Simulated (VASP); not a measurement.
# Tm (I4/mmm) in VASP: notebook

The runs below take Tm through electric field gradients, with PBE.

Program: VASP 6.6.1. These are calculated values, not measurements. Logs are shortened: lines on timing, memory, paths and dates and some standing lists are left out, and cuts for length are marked.

## (1) The cell of the first run

It takes space group I4/mmm (No. 139, tetragonal). Conventional cell: a = 3.783 Å, b = 3.783 Å, c = 5.195 Å, α = 90.00°, β = 90.00°, γ = 90.00°. Tm (site symmetry 4/mmm) has 12 Tm at 3.73 to 3.78 Å within 4.9 Å.

## (2) Electric field gradients, PBE, collinear spin, ferromagnetic start (x and y stretched by +3 %, z held)

File INCAR:

```
SYSTEM = Tm
  ALGO = Normal
  EDIFF = 1E-8
  ENCUT = 520
  GGA = PE
  ISIF = 2
  ISMEAR = -1
  ISPIN = 2
  LASPH = .TRUE.
  LCHARG = .FALSE.
  LEFG = .TRUE.
  LMAXMIX = 6
  LORBIT = 11
  LREAL = .FALSE.
  LWAVE = .FALSE.
  MAGMOM = 2
  NBANDS = 22
  NELM = 150
  PREC = Accurate
  SIGMA = 0.05
```

File KPOINTS:

```
k-points
0
G
  15 15 15
  0 0 0
```

File POSCAR:

```
Tm
1.0
    0.0000000000      2.6752720794      2.5973515334
    2.6752720794      0.0000000000      2.5973515334
    2.6752720794      2.6752720794      0.0000000000
Tm
1
Direct
    0.0000000000      0.0000000000      0.0000000000
```

Potentials or basis: VASP PAW PBE potentials, release 64 (Tm).

Run with:

```bash
$ cat potpaw_PBE.64/Tm/POTCAR > POTCAR
$ mpirun -np 1 vasp_std > vasp.out
```

OUTCAR:

```text
SYSTEM = Tm
   EDIFF = 1E-8
   ENCUT = 520
   GGA = PE
   ISIF = 2
   ISMEAR = -1
   ISPIN = 2
   LASPH = .TRUE.
   LORBIT = 11
   LREAL = .FALSE.
   NELM = 150
   PREC = Accurate

 ion  position               nearest neighbor table
   1  0.000  0.000  0.000-

  LATTYP: Found a body centered tetragonal cell.
 ALAT       =     3.7834060577
 C/A-ratio  =     1.3730228761

  Lattice vectors:

 A1 = (   0.0000000000,  -2.6752720794,  -2.5973515334)
 A2 = (   0.0000000000,   2.6752720794,  -2.5973515334)
 A3 = (   2.6752720794,   0.0000000000,   2.5973515334)

Analysis of symmetry for initial positions (statically):
=====================================================================
 Subroutine PRICEL returns:
 Original cell was already a primitive cell.

 Routine SETGRP: Setting up the symmetry group for a
 body centered tetragonal supercell.

 Subroutine GETGRP returns: Found 16 space group operations
 (whereof 16 operations were pure point group operations)
 out of a pool of 16 trial point group operations.

The static configuration has the point symmetry D_4h.

Analysis of symmetry for dynamics (positions and initial velocities):
=====================================================================
 Subroutine PRICEL returns:
 Original cell was already a primitive cell.

 Routine SETGRP: Setting up the symmetry group for a
 body centered tetragonal supercell.

 Subroutine GETGRP returns: Found 16 space group operations
 (whereof 16 operations were pure point group operations)
 out of a pool of 16 trial point group operations.

The dynamic configuration has the point symmetry D_4h.

Analysis of structural, dynamic, and magnetic symmetry:
=====================================================================
 Subroutine PRICEL returns:
 Original cell was already a primitive cell.

 Routine SETGRP: Setting up the symmetry group for a
 body centered tetragonal supercell.

 Subroutine GETGRP returns: Found 16 space group operations
 (whereof 16 operations were pure point group operations)
 out of a pool of 16 trial point group operations.

The overall configuration has the point symmetry D_4h.

 Subroutine INISYM returns: Found 16 space group operations
 (whereof 16 operations are pure point group operations),
 and found     1 'primitive' translations

----------------------------------------------------------------------------------------

                                     Primitive cell

  volume of cell :      37.1789

  direct lattice vectors                    reciprocal lattice vectors
     0.000000000  2.675272079  2.597351533    -0.186896878  0.186896878  0.192503785
     2.675272079  0.000000000  2.597351533     0.186896878 -0.186896878  0.192503785
     2.675272079  2.675272079  0.000000000     0.186896878  0.186896878 -0.192503785

  length of vectors
     3.728715018  3.728715018  3.783406058     0.326984087  0.326984087  0.326984087

  position of ions in fractional coordinates (direct lattice)
     0.000000000  0.000000000  0.000000000

  ion indices of the primitive-cell ions
   primitive index   ion index
                 1           1

----------------------------------------------------------------------------------------

 KPOINTS: k-points

Automatic generation of k-mesh.
 Grid dimensions read from file:
 generate k-points for:   15   15   15

 Generating k-lattice:

  Cartesian coordinates                     Fractional coordinates (reciprocal lattice)
    -0.012459792  0.012459792  0.012833586     0.066666667  0.000000000  0.000000000
     0.012459792 -0.012459792  0.012833586     0.000000000  0.066666667  0.000000000
     0.012459792  0.012459792 -0.012833586     0.000000000  0.000000000  0.066666667

  Length of vectors
     0.021798939  0.021798939  0.021798939

  Shift w.r.t. Gamma in fractional coordinates (k-lattice)
     0.000000000  0.000000000  0.000000000

 Subroutine IBZKPT returns following result:
 ===========================================

 Found    288 irreducible k-points:

 Following reciprocal coordinates:
            Coordinates               Weight
  0.000000  0.000000  0.000000      1.000000
  0.066667  0.000000  0.000000      8.000000
  0.133333  0.000000  0.000000      8.000000
  0.200000  0.000000  0.000000      8.000000
  0.266667  0.000000  0.000000      8.000000
  0.333333  0.000000  0.000000      8.000000
[... 16 lines left out ...]
  0.133333  0.133333  0.000000      2.000000
  0.200000  0.133333  0.000000      8.000000
 [... further k-points ...]
   k-points           NKPTS =    288   k-points in BZ     NKDIM =    288   number of bands    NBANDS=     22
   number of dos      NEDOS =    301   number of ions     NIONS =      1
   total plane-waves  NPLWV =  21952
   dimension x,y,z NGX =    28 NGY =   28 NGZ =   28
   dimension x,y,z NGXF=    56 NGYF=   56 NGZF=   56
   ions per type =               1
   NGX,Y,Z   is equivalent  to a cutoff of  12.48, 12.48, 12.30 a.u.
   NGXF,Y,Z  is equivalent  to a cutoff of  24.97, 24.97, 24.61 a.u.
 SYSTEM =  Tm
   PREC   = accura    normal or accurate (medium, high low for compatibility)
   ISTART =      0    job   : 0-new  1-cont  2-samecut
   ICHARG =      2    charge: 1-file 2-atom 10-const
   ISPIN  =      2    spin polarized calculation?
   LNONCOLLINEAR =      F non collinear calculations
   LSORBIT =      F    spin-orbit coupling
   LASPH  =      T    aspherical Exc in radial PAW
   ENCUT  =  520.0 eV  38.22 Ry    6.18 a.u.   6.93  6.93  7.03*2*pi/ulx,y,z
   NELM   =    150;   NELMIN=  2; NELMDL= -5     # of ELM steps
   EDIFF  = 0.1E-07   stopping-criterion for ELM
   LREAL  =      F    real-space projection
   EDIFFG = 0.1E-06   stopping-criterion for IOM
   NSW    =      0    number of steps for IOM
   IBRION =     -1    ionic relax: 0-MD 1-quasi-New 2-CG
   NFREE  =      0    steps in history (QN), initial steepest desc. (CG)
   ISIF   =      2    stress and relaxation
   ISYM   =      2    0-nonsym 1-usesym 2-fastsym
   POTIM  = 0.5000    time-step for ionic-motion
   TEBEG  =    0.0;   TEEND  =   0.0 temperature during run
   PSTRESS=    0.0 pullay stress
   NELECT =      23.0000    total number of electrons
   NUPDOWN=      -1.0000    fix difference up-down
   EMIN   =  10.00;   EMAX   =-10.00  energy-range for DOS
   EFERMI =   0.00;   METHOD = LEGACY
   ISMEAR =    -1;   SIGMA  =   0.05  broadening in eV -4-tet -1-fermi 0-gaus
   EFERMI_NEDOS =   21; number of points for ismear=-14 and -15
   IALGO  =     38    algorithm
   IMIX   =      4    mixing-type and parameters
     AMIX     =   0.40;   BMIX     =  1.00
     AMIX_MAG =   1.60;   BMIX_MAG =  1.00
  volume/ion in A,a.u.               =      37.18       250.90
  Fermi-wavevector in a.u.,A,eV,Ry     =   1.394928  2.636032 26.474557  1.945825
  Thomas-Fermi vector in A             =   2.518430
   LORBIT       =     11    0 simple, 1 ext, 2 COOP (PROOUT), +10 PAW based schemes
   GGA     = PE    functional components
   LHFCALC =     F    Hartree Fock is set to
   AEXX    =    0.0000 exact exchange contribution
   IVDW    =     0    specifies the selected vdW correction
   LEPSILON=     F    determine dielectric tensor
   LRPA    =     F    only Hartree local field effects (RPA)
 spin polarized calculation
  energy-cutoff  :      520.00
  volume of cell :       37.18
 maximum number of plane-waves:      1015
   NGX = 13   NGY = 13   NGZ = 13

 number of electron      22.9999990 magnetization       1.0256000

 Free energy of the ion-electron system (eV)
  ---------------------------------------------------
  ext. energy  EPLUGINS =         0.00000000
  ---------------------------------------------------
  free energy    TOTEN  =        -3.97234479 eV

  energy without entropy =       -3.84355789  energy(sigma->0) =       -3.90795134

 E-fermi :   1.6244     XC(G=0):  -9.3122

 val. band max:        1.6242868839   @ k =  -0.4000   0.3333   0.0000
 cond. band min:       1.6256783361   @ k =  -0.3333   0.2667   0.2000
 fundamental gap:      0.0013914522
 Fermi energy:         1.6243656874

 spin component 1

 k-point     1 :       0.0000    0.0000    0.0000
  band No.  band energies     occupation
      1     -48.8590      1.00000
      2     -21.9744      1.00000
      3     -21.9740      1.00000
      4     -21.9740      1.00000
      5      -3.3071      1.00000
      6       0.5461      1.00000
[... 14 lines left out ...]
     21      14.0081      0.00000
     22      15.5909      0.00000

 k-point     2 :       0.0667    0.0000    0.0000
  band No.  band energies     occupation
      1     -48.8583      1.00000
      2     -21.9888      1.00000
      3     -21.9763      1.00000
      4     -21.9759      1.00000
      5      -3.2062      1.00000
      6       0.5478      1.00000
[... 14 lines left out ...]
     21      14.0785      0.00000
     22      16.3263      0.00000
[... 523 lines left out ...]
     21      13.8587      0.00000
     22      18.3944      0.00000

 k-point    24 :       0.2000    0.1333    0.0000
  band No.  band energies     occupation
      1     -48.8528      1.00000
      2     -22.0699      1.00000
      3     -22.0068      1.00000
      4     -22.0025      1.00000
      5      -2.4039      1.00000
      6       0.5591      1.00000
[... 14 lines left out ...]
     21      14.3796      0.00000
     22      17.0333      0.00000

 [... further k-points ...]

 spin component 2

 k-point     1 :       0.0000    0.0000    0.0000
  band No.  band energies     occupation
      1     -48.3678      1.00000
      2     -21.6446      1.00000
      3     -21.6446      1.00000
      4     -21.6427      1.00000
      5      -3.4480      1.00000
      6       1.3764      0.99303
[... 14 lines left out ...]
     21      13.9261      0.00000
     22      15.3866      0.00000

 k-point     2 :       0.0667    0.0000    0.0000
  band No.  band energies     occupation
      1     -48.3670      1.00000
      2     -21.6595      1.00000
      3     -21.6470      1.00000
      4     -21.6451      1.00000
      5      -3.3463      1.00000
      6       1.3767      0.99299
[... 14 lines left out ...]
     21      13.9939      0.00000
     22      16.1453      0.00000
[... 523 lines left out ...]
     21      13.7827      0.00000
     22      18.3071      0.00000

 k-point    24 :       0.2000    0.1333    0.0000
  band No.  band energies     occupation
      1     -48.3612      1.00000
      2     -21.7441      1.00000
      3     -21.6791      1.00000
      4     -21.6741      1.00000
      5      -2.5392      1.00000
      6       1.3782      0.99277
[... 14 lines left out ...]
     21      14.3166      0.00000
     22      16.9815      0.00000

 [... further k-points ...]
[... 5 lines left out ...]
  --------------------------------------------------------------------------------------
  -------------------------------------------------------------------------------------
  Total       -0.3001057     -0.3001057     -0.2741433      0.0000000      0.0000000     -0.0000000
  in kB      -12.9326688    -12.9326688    -11.8138547      0.0000000      0.0000000     -0.0000000
  external PRESSURE =     -12.5597308 kB  Pullay stress =       0.0000000 kB

 VOLUME and BASIS-vectors are now :
 -----------------------------------------------------------------------------
  energy-cutoff  :      520.00
  volume of cell :       37.18
      direct lattice vectors                 reciprocal lattice vectors
     0.000000000  2.675272079  2.597351533    -0.186896878  0.186896878  0.192503785
     2.675272079  0.000000000  2.597351533     0.186896878 -0.186896878  0.192503785
     2.675272079  2.675272079  0.000000000     0.186896878  0.186896878 -0.192503785

 POSITION                                       TOTAL-FORCE (eV/Angst)
 -----------------------------------------------------------------------------------
      0.00000      0.00000      0.00000         0.000000     -0.000000      0.000000
 -----------------------------------------------------------------------------------
    total drift:                               -0.000000     -0.000000     -0.000000

  FREE ENERGIE OF THE ION-ELECTRON SYSTEM (eV)
  ---------------------------------------------------
  free  energy   TOTEN  =        -3.9723447936 eV

  energy  without entropy=       -3.8435578927  energy(sigma->0) =       -3.90795134

 Electric field gradients (V/A^2)
---------------------------------------------------------------------
 ion       V_xx      V_yy      V_zz      V_xy      V_xz      V_yz
---------------------------------------------------------------------
   1      -2.169    -2.169     4.338    -0.001    -0.000    -0.000
---------------------------------------------------------------------

 Electric field gradients after diagonalization (V/A^2)
 (convention: |V_zz| > |V_xx| > |V_yy|)
----------------------------------------------------------------------
 ion       V_xx      V_yy      V_zz     asymmetry (V_yy - V_xx)/ V_zz
----------------------------------------------------------------------
   1      -2.170    -2.168     4.338       0.000
----------------------------------------------------------------------

           NMR quadrupolar parameters

 Cq : quadrupolar parameter    Cq=e*Q*V_zz/h
 eta: asymmetry parameters     (V_yy - V_xx)/ V_zz
 Q  : nuclear electric quadrupole moment in mb (millibarn)
----------------------------------------------------------------------
 ion       Cq(MHz)       eta       Q (mb)
----------------------------------------------------------------------
   1       0.010       0.000       1.000
----------------------------------------------------------------------

 total charge

# of ion       s       p       d       f       tot
--------------------------------------------------
    1        2.200   5.939   0.277  12.581  20.997

 magnetization (x)

# of ion       s       p       d       f       tot
--------------------------------------------------
    1        0.003  -0.031  -0.036   1.198   1.134
```

Wall time 18 min (1 thread of Intel Xeon 6975P-C (Granite Rapids), shared host); peak memory 0.51 GiB.

Results:

| Quantity | Value |
| --- | --- |
| Free energy | -3.9723 eV |
| Pressure | -1.3 GPa |
| Band gap on the k mesh | zero (filled and empty bands overlap) |
| Net moment | 1.03 μB per cell |
| Site moments | Tm +1.13 μB |
| Largest electric field gradient by atom | Tm +4.3 V/Å² |
| Valence electrons inside the program's atomic spheres | Tm 21.00 |

Electric field gradients, principal values (V/Å²):
```tsv
atom	least	middle	greatest (by size)
1 Tm	-2.168	-2.170	4.338
```

Caveat: the cell differs from its parent crystal (x and y stretched by +3 %, z held); the magnetic or orbital state may not be the lowest; without QUAD_EFG the Cq values of the log hold for a quadrupole moment of 1 mb, not for the nuclei; spin-orbit coupling is left out, which moves the levels of the heavy elements; semilocal functionals describe open f shells poorly, which spoils levels, moments and volumes. The state reached can hang on the start; a lower one may exist.

(Continued in part 2 of 2.)
